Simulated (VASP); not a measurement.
# AlPt (P1) in VASP: a series of runs

Runs on AlPt. Level: PBEsol. Tasks: single point, relaxation of cell and atoms.

Program: VASP 6.6.1. These are calculated values, not measurements. Logs are shortened: lines on timing, memory, paths and dates and some standing lists are left out, and cuts for length are marked.

## Step 1: The cell of the first run

The typed cell holds 2 atoms: a = 3.060 Å, b = 3.060 Å, c = 3.060 Å, α = 90.00°, β = 90.00°, γ = 90.00°.

## Step 2: Single point, PBEsol

File INCAR:

```
PREC = Accurate ; ENCUT = 520
EDIFF = 1E-6 ; ISMEAR = 1
SIGMA = 0.15 ; LREAL = False
LASPH = True ; NELM = 100
ALGO = Normal ; ISIF = 2
LWAVE = False ; LCHARG = True
GGA = PS ; LELF = True
LVHAR = True ; ISYM = 0
NBANDS = 14
```

File KPOINTS:

```
Automatic mesh
0
Gamma
  12 12 12
```

File POSCAR:

```
AlPt
1.0
    3.0601616564      0.0000000000      0.0000000000
    0.0000000000      3.0601616564      0.0000000000
    0.0000000000      0.0000000000      3.0601616564
Al Pt
1 1
Direct
    0.0010999638      0.0192021425      0.0171956054
    0.4989000362      0.4807978575      0.4828043946
```

Potentials or basis: VASP PAW PBE potentials, release 64 (Al, Pt).

Command:

```console
$ cat potpaw_PBE.64/Al/POTCAR potpaw_PBE.64/Pt/POTCAR > POTCAR
$ mpirun -np 1 vasp_std > vasp.out
```

OUTCAR:

```text
PREC = Accurate
   ENCUT = 520
   EDIFF = 1E-6
   ISMEAR = 1
   LREAL = False
   LASPH = True
   NELM = 100
   ISIF = 2
   GGA = PS
   ISYM = 0

 ion  position               nearest neighbor table
   1  0.001  0.019  0.017-   2 2.52   2 2.53   2 2.64   2 2.65   2 2.66   2 2.67   2 2.78   2 2.78

   2  0.499  0.481  0.483-   1 2.52   1 2.53   1 2.64   1 2.65   1 2.66   1 2.67   1 2.78   1 2.78

IMPORTANT INFORMATION: All symmetrisations will be switched off!
NOSYMM: (Re-)initialisation of all symmetry stuff for point group C_1.

----------------------------------------------------------------------------------------

                                     Primitive cell

  volume of cell :      28.6572

  direct lattice vectors                    reciprocal lattice vectors
     3.060161656  0.000000000  0.000000000     0.326780122  0.000000000  0.000000000
     0.000000000  3.060161656  0.000000000     0.000000000  0.326780122  0.000000000
     0.000000000  0.000000000  3.060161656     0.000000000  0.000000000  0.326780122

  length of vectors
     3.060161656  3.060161656  3.060161656     0.326780122  0.326780122  0.326780122

  position of ions in fractional coordinates (direct lattice)
     0.001099964  0.019202142  0.017195605
     0.498900036  0.480797858  0.482804395

  ion indices of the primitive-cell ions
   primitive index   ion index
                 1           1
                 2           2

----------------------------------------------------------------------------------------

 KPOINTS: Automatic mesh

Automatic generation of k-mesh.
 Grid dimensions read from file:
 generate k-points for:   12   12   12

 Generating k-lattice:

  Cartesian coordinates                     Fractional coordinates (reciprocal lattice)
     0.027231677  0.000000000  0.000000000     0.083333333  0.000000000  0.000000000
     0.000000000  0.027231677  0.000000000     0.000000000  0.083333333  0.000000000
     0.000000000  0.000000000  0.027231677     0.000000000  0.000000000  0.083333333

  Length of vectors
     0.027231677  0.027231677  0.027231677

  Shift w.r.t. Gamma in fractional coordinates (k-lattice)
     0.000000000  0.000000000  0.000000000

 Subroutine IBZKPT returns following result:
 ===========================================

 Found    868 irreducible k-points:

 Following reciprocal coordinates:
            Coordinates               Weight
  0.000000  0.000000  0.000000      1.000000
  0.083333  0.000000  0.000000      2.000000
  0.000000  0.083333  0.000000      2.000000
  0.000000  0.000000  0.083333      2.000000
  0.166667  0.000000  0.000000      2.000000
  0.000000  0.166667  0.000000      2.000000
[... 16 lines left out ...]
 -0.083333  0.083333  0.000000      2.000000
 -0.083333  0.000000  0.083333      2.000000
 [... further k-points ...]
   k-points           NKPTS =    868   k-points in BZ     NKDIM =    868   number of bands    NBANDS=     14
   number of dos      NEDOS =    301   number of ions     NIONS =      2
   total plane-waves  NPLWV =  13824
   dimension x,y,z NGX =    24 NGY =   24 NGZ =   24
   dimension x,y,z NGXF=    48 NGYF=   48 NGZF=   48
   ions per type =               1   1
   NGX,Y,Z   is equivalent  to a cutoff of  13.04, 13.04, 13.04 a.u.
   NGXF,Y,Z  is equivalent  to a cutoff of  26.08, 26.08, 26.08 a.u.
 SYSTEM =  unknown system
   PREC   = accura    normal or accurate (medium, high low for compatibility)
   ISTART =      0    job   : 0-new  1-cont  2-samecut
   ICHARG =      2    charge: 1-file 2-atom 10-const
   ISPIN  =      1    spin polarized calculation?
   LNONCOLLINEAR =      F non collinear calculations
   LSORBIT =      F    spin-orbit coupling
   LASPH  =      T    aspherical Exc in radial PAW
   ENCUT  =  520.0 eV  38.22 Ry    6.18 a.u.   5.69  5.69  5.69*2*pi/ulx,y,z
   NELM   =    100;   NELMIN=  2; NELMDL= -5     # of ELM steps
   EDIFF  = 0.1E-05   stopping-criterion for ELM
   LREAL  =      F    real-space projection
   EDIFFG = 0.1E-04   stopping-criterion for IOM
   NSW    =      0    number of steps for IOM
   IBRION =     -1    ionic relax: 0-MD 1-quasi-New 2-CG
   NFREE  =      0    steps in history (QN), initial steepest desc. (CG)
   ISIF   =      2    stress and relaxation
   ISYM   =      0    0-nonsym 1-usesym 2-fastsym
   POTIM  = 0.5000    time-step for ionic-motion
   TEBEG  =    0.0;   TEEND  =   0.0 temperature during run
   PSTRESS=    0.0 pullay stress
   NELECT =      13.0000    total number of electrons
   NUPDOWN=      -1.0000    fix difference up-down
   EMIN   =  10.00;   EMAX   =-10.00  energy-range for DOS
   EFERMI =   0.00;   METHOD = LEGACY
   ISMEAR =     1;   SIGMA  =   0.15  broadening in eV -4-tet -1-fermi 0-gaus
   EFERMI_NEDOS =   21; number of points for ismear=-14 and -15
   IALGO  =     38    algorithm
   IMIX   =      4    mixing-type and parameters
     AMIX     =   0.40;   BMIX     =  1.00
     AMIX_MAG =   1.60;   BMIX_MAG =  1.00
  volume/ion in A,a.u.               =      14.33        96.69
  Fermi-wavevector in a.u.,A,eV,Ry     =   1.257897  2.377080 21.528548  1.582304
  Thomas-Fermi vector in A             =   2.391533
   LORBIT       =      0    0 simple, 1 ext, 2 COOP (PROOUT), +10 PAW based schemes
   GGA     = PS    functional components
   LHFCALC =     F    Hartree Fock is set to
   AEXX    =    0.0000 exact exchange contribution
   IVDW    =     0    specifies the selected vdW correction
   LEPSILON=     F    determine dielectric tensor
   LRPA    =     F    only Hartree local field effects (RPA)
 non-spin polarized calculation
 Methfessel and Paxton  Order N= 1 SIGMA  =   0.15
  energy-cutoff  :      520.00
  volume of cell :       28.66
 maximum number of plane-waves:       804
   NGX = 11   NGY = 11   NGZ = 11

 number of electron      12.9999998 magnetization

 Free energy of the ion-electron system (eV)
  ---------------------------------------------------
  ext. energy  EPLUGINS =         0.00000000
  ---------------------------------------------------
  free energy    TOTEN  =       -12.88039251 eV

  energy without entropy =      -12.88036704  energy(sigma->0) =      -12.88038402

 E-fermi :  11.1254     XC(G=0): -12.3440

 val. band max:       11.0530947424   @ k =  -0.3333   0.4167   0.1667
 cond. band min:      11.1461321575   @ k =   0.0000   0.3333   0.3333
 fundamental gap:      0.0930374151
 Fermi energy:        11.1253542485

 k-point     1 :       0.0000    0.0000    0.0000
  band No.  band energies     occupation
      1      -0.7369      2.00000
      2       5.2551      2.00000
      3       5.2658      2.00000
      4       8.3476      2.00000
      5       8.3948      2.00000
      6       8.4075      2.00000
      7      15.0338      0.00000
      8      15.0396      0.00000
      9      15.0783      0.00000
     10      20.2773      0.00000
     11      20.3034      0.00000
     12      21.0222      0.00000
     13      28.4458      0.00000
     14      28.4608      0.00000

 k-point     2 :       0.0833    0.0000    0.0000
  band No.  band energies     occupation
      1      -0.6063      2.00000
      2       5.3022      2.00000
      3       5.3049      2.00000
      4       8.2173      2.00000
      5       8.2759      2.00000
      6       8.4104      2.00000
      7      14.2499      0.00000
      8      15.2747      0.00000
      9      15.3639      0.00000
     10      20.0143      0.00000
     11      20.5452      0.00000
     12      21.7746      0.00000
     13      28.0460      0.00000
     14      28.1713      0.00000

 k-point     3 :       0.0000    0.0833    0.0000
  band No.  band energies     occupation
      1      -0.6069      2.00000
      2       5.2928      2.00000
      3       5.3138      2.00000
      4       8.2417      2.00000
      5       8.2661      2.00000
      6       8.3964      2.00000
      7      14.2826      0.00000
      8      15.2769      0.00000
      9      15.3142      0.00000
     10      20.0396      0.00000
     11      20.5880      0.00000
     12      21.7224      0.00000
     13      28.0473      0.00000
     14      28.0674      0.00000

 k-point     4 :       0.0000    0.0000    0.0833
  band No.  band energies     occupation
      1      -0.6068      2.00000
      2       5.2939      2.00000
      3       5.3129      2.00000
      4       8.2378      2.00000
      5       8.2662      2.00000
      6       8.4002      2.00000
      7      14.2759      0.00000
      8      15.2773      0.00000
      9      15.3234      0.00000
     10      20.0332      0.00000
     11      20.5813      0.00000
     12      21.7323      0.00000
     13      28.0531      0.00000
     14      28.0813      0.00000

 k-point     5 :       0.1667    0.0000    0.0000
  band No.  band energies     occupation
      1      -0.2217      2.00000
      2       5.4058      2.00000
      3       5.4107      2.00000
      4       7.8992      2.00000
      5       7.9493      2.00000
      6       8.4462      2.00000
      7      12.8216     -0.00000
      8      15.9286      0.00000
      9      16.0049      0.00000
     10      19.3547      0.00000
     11      20.7465      0.00000
[... 276 lines left out ...]
 k-point    22 :       0.0833    0.0000    0.0833
  band No.  band energies     occupation
      1      -0.4769      2.00000
      2       5.3405      2.00000
      3       5.3554      2.00000
      4       8.0972      2.00000
      5       8.2425      2.00000
      6       8.3111      2.00000
      7      14.3706      0.00000
      8      14.6218      0.00000
      9      15.5832      0.00000
     10      20.0335      0.00000
     11      20.9754      0.00000
     12      22.1121      0.00000
     13      27.5923      0.00000
     14      27.9901      0.00000

 k-point    23 :      -0.0833    0.0833    0.0000
  band No.  band energies     occupation
      1      -0.4770      2.00000
      2       5.3383      2.00000
      3       5.3574      2.00000
      4       8.1022      2.00000
      5       8.2410      2.00000
      6       8.3080      2.00000
      7      14.3472      0.00000
      8      14.6553      0.00000
      9      15.5703      0.00000
     10      20.0459      0.00000
     11      20.9689      0.00000
     12      22.1099      0.00000
     13      27.5794      0.00000
     14      27.9855      0.00000

 k-point    24 :      -0.0833    0.0000    0.0833
  band No.  band energies     occupation
      1      -0.4769      2.00000
      2       5.3405      2.00000
      3       5.3554      2.00000
      4       8.0978      2.00000
      5       8.2443      2.00000
      6       8.3090      2.00000
      7      14.3552      0.00000
      8      14.6373      0.00000
      9      15.5835      0.00000
     10      20.0337      0.00000
     11      20.9737      0.00000
     12      22.1143      0.00000
     13      27.5917      0.00000
     14      27.9862      0.00000

 [... further k-points ...]
[... 5 lines left out ...]
  --------------------------------------------------------------------------------------
  -------------------------------------------------------------------------------------
  Total        0.3877640      0.2596292      0.2830498      0.0209875      0.3138267      0.0189996
  in kB       21.6792876     14.5154669     15.8248787      1.1733782     17.5455676      1.0622403
  external PRESSURE =      17.3398777 kB  Pullay stress =       0.0000000 kB

 VOLUME and BASIS-vectors are now :
 -----------------------------------------------------------------------------
  energy-cutoff  :      520.00
  volume of cell :       28.66
      direct lattice vectors                 reciprocal lattice vectors
     3.060161656  0.000000000  0.000000000     0.326780122  0.000000000  0.000000000
     0.000000000  3.060161656  0.000000000     0.000000000  0.326780122  0.000000000
     0.000000000  0.000000000  3.060161656     0.000000000  0.000000000  0.326780122

 POSITION                                       TOTAL-FORCE (eV/Angst)
 -----------------------------------------------------------------------------------
      0.00337      0.05876      0.05262        -0.033540     -0.552631     -0.500453
      1.52671      1.47132      1.47746         0.033540      0.552631      0.500453
 -----------------------------------------------------------------------------------
    total drift:                                0.000005      0.000312      0.000305

  FREE ENERGIE OF THE ION-ELECTRON SYSTEM (eV)
  ---------------------------------------------------
  free  energy   TOTEN  =       -12.8803925055 eV

  energy  without entropy=      -12.8803670374  energy(sigma->0) =      -12.88038402
```

It took 79 s on 1 thread of Intel Xeon 6975P-C (Granite Rapids), shared host; peak memory 0.44 GiB.

Results:

```yaml
Free_energy: -12.8804 eV
Pressure: 1.7 GPa
Largest_force: 0.746 eV/Å
```

Forces in eV/Å, atoms in the order of the input:
```
Al  -0.034 -0.553 -0.500
Pt   0.034  0.553  0.500
```

Caveat: the PAW data sets were made with another functional, which shifts forces and pressure a little; spin-orbit coupling is left out, which moves the levels of the heavy elements.

## Step 3: Relaxation of cell and atoms, PBEsol (all atoms moved at random, sigma 0.15 Å a component)

File INCAR:

```
SYSTEM = AlPt
  PREC = Accurate
  ENCUT = 600
  EDIFF = 1E-6
  ISMEAR = 0
  SIGMA = 0.15
  LREAL = .False.
  LASPH = .True.
  NELM = 100
  ALGO = Normal
  ISIF = 3
  LWAVE = .False.
  LCHARG = .False.
  GGA = PS
  IBRION = 2
  NSW = 100
  EDIFFG = -0.01
```

File KPOINTS:

```
regular mesh
0
Gamma
  12 12 12
  0 0 0
```

POSCAR is that of step 2.

Potentials or basis: VASP PAW PBE potentials, release 64 (Al, Pt).

Command:

```console
$ cat potpaw_PBE.64/Al/POTCAR potpaw_PBE.64/Pt/POTCAR > POTCAR
$ mpirun -np 1 vasp_std > vasp.out
```

It took 9.3 min on 1 thread of Intel Xeon Platinum 8259CL at 2.50GHz (Skylake/Cascade Lake), shared host; peak memory 0.49 GiB.

The run converged. Its results:

```
Free energy                            : -12.9405 eV
Relaxed volume                         : 14.34 Å³/atom
Relaxed cell                           : a = 3.070 Å, b = 3.055 Å, c = 3.058 Å, α = 89.96°, β = 90.00°, γ = 90.00°
Space group after relaxing (to 0.05 Å) : Pm-3m (No. 221)
Energy gained by relaxing              : 28.5 meV/atom
Ionic steps                            : 12
Pressure after relaxing                : -0.1 GPa
Largest force after relaxing           : 0.004 eV/Å
```

Forces on the atoms (eV/Å):
```
Al   0.000 -0.003 -0.002
Pt   0.000  0.003  0.002
```

The path:
| step | energy change (eV) | largest force (eV/Å) | pressure (GPa) | volume (Å³) |
| --- | --- | --- | --- | --- |
| 1 | 0.0000 | 0.7466 | 1.80 | 28.66 |
| 2 | -0.0330 | 0.3023 | -3.90 | 29.33 |
| 3 | -0.0332 | 0.2821 | -4.19 | 29.37 |
| 4 | -0.0528 | 0.0853 | 0.82 | 28.57 |
| 5 | -0.0528 | 0.0842 | 0.84 | 28.56 |
| 6 | -0.0562 | 0.0133 | 0.30 | 28.63 |
| 7 | -0.0567 | 0.0331 | 0.02 | 28.67 |
| 8 | -0.0567 | 0.0306 | 0.03 | 28.66 |
| 9 | -0.0567 | 0.0282 | 0.04 | 28.66 |
| 10 | -0.0569 | 0.0134 | -0.01 | 28.67 |
| 11 | -0.0569 | 0.0056 | -0.07 | 28.68 |
| 12 | -0.0569 | 0.0035 | -0.07 | 28.68 |

Final structure:
```
Al Pt
1.0
     3.07033    0.00002    0.00001
     0.00003    3.05481    0.00101
     0.00002    0.00097    3.05762
Al Pt
1 1
Direct
  0.00000 0.00012 0.00010
  0.50000 0.49988 0.49990
```

Levels at points of the mesh, in eV from the Fermi level:
```tsv
k point	band 4	band 5	band 6	band 7	band 8	band 9	band 10
(0.00, 0.00, 0.00)	-2.73	-2.72	-2.70	3.79	3.92	3.94	9.12
(0.50, 0.00, 0.00)	-4.19	-4.18	-2.50	-0.97	6.05	8.64	8.66
(0.00, 0.50, 0.00)	-4.24	-4.20	-2.52	-0.89	6.05	8.54	8.65
(0.00, 0.00, 0.50)	-4.24	-4.19	-2.52	-0.91	6.05	8.54	8.68
(0.50, 0.50, 0.00)	-3.83	-3.26	-3.24	-1.44	0.99	3.58	8.60
(0.00, 0.50, 0.50)	-3.87	-3.23	-3.23	-1.42	1.05	3.61	8.51
(0.50, 0.00, 0.50)	-3.83	-3.27	-3.25	-1.44	0.97	3.57	8.62
(0.50, 0.50, 0.50)	-1.37	-1.34	0.71	1.71	1.71	1.72	4.94
```

Caveat: the cell differs from its parent crystal (all atoms moved at random, sigma 0.15 Å a component); the PAW data sets were made with another functional, which shifts forces and pressure a little; spin-orbit coupling is left out, which moves the levels of the heavy elements.
